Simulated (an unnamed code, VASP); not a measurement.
## One calculation of Hg3W, two programs

Contents of INCAR:

```
PREC     = Accurate       # precision mode
ENCUT    = 600            # plane-wave cutoff, eV
EDIFF    = 1E-6           # SCF threshold, eV
ISMEAR   = 0              # smearing method
SIGMA    = 0.1            # smearing width, eV
LREAL    = False          # projectors in reciprocal space
LASPH    = True           # aspherical terms in the spheres
NELM     = 100            # most SCF steps
ALGO     = Fast           # electronic algorithm
ISIF     = 3              # what is computed and relaxed
LWAVE    = False          # write WAVECAR
LCHARG   = False          # write CHGCAR
GGA      = PE             # functional
IBRION   = 2              # ionic algorithm
NSW      = 100            # ionic steps
EDIFFG   = -0.01          # ionic threshold
```

The input KPOINTS:

```
Automatic mesh
0
Gamma
  12 12 12
```

The input POSCAR:

```
Hg3W
1.0
   -2.8784294894      2.8784294894      2.8784294894
    2.8784294894     -2.8784294894      2.8784294894
    2.8784294894      2.8784294894     -2.8784294894
Hg W
3 1
Direct
    0.0000000000      0.5000000000      0.5000000000
    0.5000000000      0.0000000000      0.5000000000
    0.5000000000      0.5000000000      0.0000000000
    0.0000000000      0.0000000000      0.0000000000
```

Input for the unnamed code:

```yaml
crystal:
  lattice:
    - [-2.8784294894, 2.8784294894, 2.8784294894]
    - [2.8784294894, -2.8784294894, 2.8784294894]
    - [2.8784294894, 2.8784294894, -2.8784294894]
  atoms:
    - { symbol: Hg, position: [0.0, 0.5, 0.5] }
    - { symbol: Hg, position: [0.5, 0.0, 0.5] }
    - { symbol: Hg, position: [0.5, 0.5, 0.0] }
    - { symbol: W, position: [0.0, 0.0, 0.0] }
basis:
  ecutwfc: 420
kpoints:
  mp_grid: { grid: [12, 12, 12] }
hamiltonian:
  xc: pbe
scf:
  occupations: { method: gaussian, width: 0.1 }
output:
  forces: true
  stress: true
  eigenvalues: true
  write_density: true
  write_potential: true
  elf: true
  volumetric_format: npy
relax:
  adjacent_minimum: "off"
  f_tol: 0.01
  max_steps: 80
  cell: { stress_tol: 0.05 }
```

Alike in both runs: task relaxation of cell and atoms; functional PBE; k mesh 12 × 12 × 12; occupations gaussian, width 0.1 eV; no spin polarisation.

|  | VASP | unnamed code |
| --- | --- | --- |
| version | VASP 6.6.1 | unnamed code |
| potentials or method | VASP PAW PBE potentials, release 64 (Hg, W_sv) | scalar-relativistic, plane waves, PAW |
| plane-wave cutoff (eV) | 600 | 420 |
| valence electrons in the cell | 50 | 74 |

The unnamed code gave:

| Property | Result |
| --- | --- |
| gap on the k mesh at the Fermi level, each at its own relaxed structure (eV) | none |
| relaxed volume (Å³/atom) | 23.76 |
| relaxed length of the cell vector where the two differ most in proportion (Å) | 4.980 |

Task: Estimate VASP's values.

Result: gap on the k mesh at the Fermi level, each at its own relaxed structure (eV): none; relaxed volume (Å³/atom): 23.96; relaxed length of the cell vector where the two differ most in proportion (Å): 4.994.

A gap of «none» marks a metal or a gap that the smearing closes. VASP's potentials hold 50 valence electrons a cell and the unnamed code's 74, so a difference there can come from the potentials and not from the codes.

Neither program's run includes spin-orbit coupling.

Cost of the runs:

- unnamed code: 60 s of wall time on 1 thread of an Intel Xeon at 2.8 GHz (Skylake/Cascade Lake), started by `dft run input.yaml --threads 1 --pin off --max-ram 2560MiB --backend cpu --events-out ev --progress --plain --runs-dir out`.

Each run was timed once on a host shared with other jobs, which can slow it. The unnamed code's time covers its whole relaxation, of 4 steps. The unnamed code was a development build. These times show the scale of the cost.
